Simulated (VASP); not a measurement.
# Si2Ni (Fm-3m) in VASP: notebook

Si2Ni is run at these levels: r2SCAN; tasks: single point, relaxation of cell and atoms.

Everything below comes from runs of VASP 6.6.1. Logs are shortened: lines on timing, memory, paths and dates and some standing lists are left out, and cuts for length are marked.

## (1) The cell of the first run

Symmetry: Fm-3m, No. 225, cubic system. Conventional cell: a = 5.386 Å, b = 5.386 Å, c = 5.386 Å, α = 90.00°, β = 90.00°, γ = 90.00°. Si (site symmetry -43m) has 4 Ni at 2.33 Å and 6 Si at 2.69 Å within 3.1 Å. Ni (site symmetry m-3m) has 8 Si at 2.33 Å within 3.1 Å.

## (2) Single point, r2SCAN

Input file POSCAR:

```
Si2Ni
1.0
    0.0000000000      2.6931362844      2.6931362844
    2.6931362844      0.0000000000      2.6931362844
    2.6931362844      2.6931362844      0.0000000000
Si Ni
2 1
Direct
    0.2500000000      0.2500000000      0.2500000000
    0.7500000000      0.7500000000      0.7500000000
    0.0000000000      0.0000000000      0.0000000000
```

Input file INCAR.step1:

```
ALGO = Normal
EDIFF = 1E-5
ENCUT = 660
GGA = PE
GGA_COMPAT = False
ISMEAR = 0
LASPH = True
LCHARG = False
LREAL = False
LWAVE = True
NBANDS = 16
NELM = 120
PREC = Accurate
SIGMA = 0.1
```

Input file INCAR.step2:

```
ALGO = Normal
EDIFF = 1E-6
ENCUT = 660
GGA_COMPAT = False
ISIF = 2
ISMEAR = 0
ISTART = 1
LASPH = True
LCHARG = False
LMIXTAU = True
LREAL = False
LWAVE = False
METAGGA = R2SCAN
NBANDS = 16
NELM = 120
PREC = Accurate
SIGMA = 0.1
```

Input file KPOINTS:

```
k-points
0
Gamma
  14 14 14
```

Potentials or basis: VASP PAW PBE potentials, release 64 (Si, Ni).

On the command line:

```sh
$ cat potpaw_PBE.64/Si/POTCAR potpaw_PBE.64/Ni/POTCAR > POTCAR
$ cp INCAR.step1 INCAR
$ mpirun -np 1 vasp_std > vasp.out
$ cp INCAR.step2 INCAR
$ mpirun -np 1 vasp_std > vasp.out
```

OUTCAR:

```text
EDIFF = 1E-6
   ENCUT = 660
   ISIF = 2
   ISMEAR = 0
   ISTART = 1
   LASPH = True
   LREAL = False
   METAGGA = R2SCAN
   NELM = 120
   PREC = Accurate

 ion  position               nearest neighbor table
   1  0.250  0.250  0.250-   3 2.33   3 2.33   3 2.33   3 2.33   2 2.69   2 2.69   2 2.69   2 2.69
                             2 2.69   2 2.69
   2  0.750  0.750  0.750-   3 2.33   3 2.33   3 2.33   3 2.33   1 2.69   1 2.69   1 2.69   1 2.69
                             1 2.69   1 2.69
   3  0.000  0.000  0.000-   2 2.33   2 2.33   2 2.33   1 2.33   2 2.33   1 2.33   1 2.33   1 2.33

  LATTYP: Found a face centered cubic cell.
 ALAT       =     5.3862725688

  Lattice vectors:

 A1 = (   0.0000000000,   2.6931362844,   2.6931362844)
 A2 = (   2.6931362844,   0.0000000000,   2.6931362844)
 A3 = (   2.6931362844,   2.6931362844,   0.0000000000)

Analysis of symmetry for initial positions (statically):
=====================================================================
 Subroutine PRICEL returns:
 Original cell was already a primitive cell.

 Routine SETGRP: Setting up the symmetry group for a
 face centered cubic supercell.

 Subroutine GETGRP returns: Found 48 space group operations
 (whereof 48 operations were pure point group operations)
 out of a pool of 48 trial point group operations.

The static configuration has the point symmetry O_h .

Analysis of symmetry for dynamics (positions and initial velocities):
=====================================================================
 Subroutine PRICEL returns:
 Original cell was already a primitive cell.

 Routine SETGRP: Setting up the symmetry group for a
 face centered cubic supercell.

 Subroutine GETGRP returns: Found 48 space group operations
 (whereof 48 operations were pure point group operations)
 out of a pool of 48 trial point group operations.

The dynamic configuration has the point symmetry O_h .

 Subroutine INISYM returns: Found 48 space group operations
 (whereof 48 operations are pure point group operations),
 and found     1 'primitive' translations

----------------------------------------------------------------------------------------

                                     Primitive cell

  volume of cell :      39.0665

[... 88 lines left out ...]
   ENCUT  =  660.0 eV  48.51 Ry    6.96 a.u.   7.98  7.98  7.98*2*pi/ulx,y,z
   NELM   =    120;   NELMIN=  2; NELMDL=  0     # of ELM steps
   EDIFF  = 0.1E-05   stopping-criterion for ELM
   LREAL  =      F    real-space projection
   EDIFFG = 0.1E-04   stopping-criterion for IOM
   NSW    =      0    number of steps for IOM
   IBRION =     -1    ionic relax: 0-MD 1-quasi-New 2-CG
   NFREE  =      0    steps in history (QN), initial steepest desc. (CG)
   ISIF   =      2    stress and relaxation
   ISYM   =      2    0-nonsym 1-usesym 2-fastsym
   POTIM  = 0.5000    time-step for ionic-motion
   TEBEG  =    0.0;   TEEND  =   0.0 temperature during run
   PSTRESS=    0.0 pullay stress
   NELECT =      18.0000    total number of electrons
   NUPDOWN=      -1.0000    fix difference up-down
   EMIN   =  10.00;   EMAX   =-10.00  energy-range for DOS
   EFERMI =   0.00;   METHOD = LEGACY
   ISMEAR =     0;   SIGMA  =   0.10  broadening in eV -4-tet -1-fermi 0-gaus
   EFERMI_NEDOS =   21; number of points for ismear=-14 and -15
   IALGO  =     38    algorithm
   IMIX   =      4    mixing-type and parameters
     AMIX     =   0.40;   BMIX     =  1.00
     AMIX_MAG =   1.60;   BMIX_MAG =  1.00
  volume/ion in A,a.u.               =      13.02        87.88
  Fermi-wavevector in a.u.,A,eV,Ry     =   1.264437  2.389440 21.753021  1.598802
  Thomas-Fermi vector in A             =   2.397743
   LORBIT       =      0    0 simple, 1 ext, 2 COOP (PROOUT), +10 PAW based schemes
   METAGGA = R2SCAN    functional components
   LHFCALC =     F    Hartree Fock is set to
   AEXX    =    0.0000 exact exchange contribution
   IVDW    =     0    specifies the selected vdW correction
   LEPSILON=     F    determine dielectric tensor
   LRPA    =     F    only Hartree local field effects (RPA)
 non-spin polarized calculation
 Gauss-broadening in eV      SIGMA  =   0.10
  energy-cutoff  :      660.00
  volume of cell :       39.07
 maximum number of plane-waves:      1524
   NGX = 15   NGY = 15   NGZ = 15

 number of electron      18.0000006 magnetization

 Free energy of the ion-electron system (eV)
  ---------------------------------------------------
  ext. energy  EPLUGINS =         0.00000000
  ---------------------------------------------------
  free energy    TOTEN  =       -30.53620600 eV

  energy without entropy =      -30.53179836  energy(sigma->0) =      -30.53400218

 E-fermi :  10.6826     XC(G=0): -12.4243

 val. band max:       10.6642534770   @ k =   0.3571   0.2857   0.0714
 cond. band min:      10.6869194932   @ k =   0.2143   0.0000   0.0000
 fundamental gap:      0.0226660162
 Fermi energy:        10.6826313557

 k-point     1 :       0.0000    0.0000    0.0000
  band No.  band energies     occupation
      1      -4.1036      2.00000
      2       5.0462      2.00000
      3       5.0462      2.00000
      4       5.0462      2.00000
      5       6.8094      2.00000
      6       6.8094      2.00000
[... 433 lines left out ...]
      3       5.2091      2.00000
      4       5.2676      2.00000
      5       6.2577      2.00000
      6       6.9536      2.00000
[... 8 lines left out ...]
     15      18.0620      0.00000
     16      18.3930      0.00000

 [... further k-points ...]

------------------------ aborting loop because EDIFF is reached ----------------------------------------

  FORCE on cell =-STRESS in cart. coord.  units (eV):
  Direction    XX          YY          ZZ          XY          YZ          ZX
  --------------------------------------------------------------------------------------
  -------------------------------------------------------------------------------------
  Total       -0.0393677     -0.0393677     -0.0393677      0.0000000     -0.0000000      0.0000000
  in kB       -1.6145294     -1.6145294     -1.6145294      0.0000000     -0.0000000      0.0000000
  external PRESSURE =      -1.6145294 kB  Pullay stress =       0.0000000 kB

 VOLUME and BASIS-vectors are now :
 -----------------------------------------------------------------------------
  energy-cutoff  :      660.00
  volume of cell :       39.07
      direct lattice vectors                 reciprocal lattice vectors
     0.000000000  2.693136284  2.693136284    -0.185657147  0.185657147  0.185657147
     2.693136284  0.000000000  2.693136284     0.185657147 -0.185657147  0.185657147
     2.693136284  2.693136284  0.000000000     0.185657147  0.185657147 -0.185657147

 POSITION                                       TOTAL-FORCE (eV/Angst)
 -----------------------------------------------------------------------------------
      1.34657      1.34657      1.34657        -0.000000     -0.000000     -0.000000
      4.03970      4.03970      4.03970         0.000000      0.000000      0.000000
      0.00000      0.00000      0.00000        -0.000000      0.000000     -0.000000
 -----------------------------------------------------------------------------------
    total drift:                                0.000000     -0.000000      0.000000

  FREE ENERGIE OF THE ION-ELECTRON SYSTEM (eV)
  ---------------------------------------------------
  free  energy   TOTEN  =       -30.5362060003 eV

  energy  without entropy=      -30.5317983597  energy(sigma->0) =      -30.53400218
```

OSZICAR.step1:

```text
N       E                     dE             d eps       ncg     rms          rms(c)
DAV:   1     0.734424546984E+02    0.73442E+02   -0.90808E+03  3336   0.139E+03
DAV:   2    -0.154451582066E+02   -0.88888E+02   -0.81785E+02  3584   0.240E+02
DAV:   3    -0.193410700599E+02   -0.38959E+01   -0.38224E+01  4392   0.532E+01
DAV:   4    -0.194029195329E+02   -0.61849E-01   -0.61819E-01  3832   0.619E+00
DAV:   5    -0.194045200106E+02   -0.16005E-02   -0.16004E-02  4392   0.107E+00    0.165E+01
DAV:   6    -0.240761567479E+02   -0.46716E+01   -0.40906E+01  3480   0.150E+02    0.249E+01
DAV:   7    -0.174810792242E+02    0.65951E+01   -0.12228E+01  4160   0.938E+01    0.373E+00
DAV:   8    -0.173959627668E+02    0.85116E-01   -0.16248E+00  4560   0.203E+01    0.270E+00
DAV:   9    -0.173526014568E+02    0.43361E-01   -0.25002E-01  4000   0.914E+00    0.651E-01
DAV:  10    -0.173509741772E+02    0.16273E-02   -0.83563E-03  4776   0.166E+00    0.305E-01
DAV:  11    -0.173510457478E+02   -0.71571E-04   -0.10409E-03  4200   0.353E-01    0.370E-02
DAV:  12    -0.173510771515E+02   -0.31404E-04   -0.49741E-05  4320   0.710E-02    0.242E-02
DAV:  13    -0.173510778482E+02   -0.69667E-06   -0.19378E-05  3600   0.821E-02
   1 F= -.17351078E+02 E0= -.17348905E+02  d E =-.434659E-02
```

Run time: 7.9 min. Hardware: 1 thread of Oxide Virtual Turin-like, shared host; peak memory 0.22 GiB.

What came out:

```
Free energy            : -30.5362 eV
Pressure               : -0.2 GPa
Band gap on the k mesh : zero (bands 9 and 10 overlap by 2.12 eV)
```

Caveat: the PAW data sets were made with another functional, which shifts forces and pressure a little.

[end of part 1 of 2]

The gap in the log of VASP goes by the Fermi energy; the results here count the filled bands.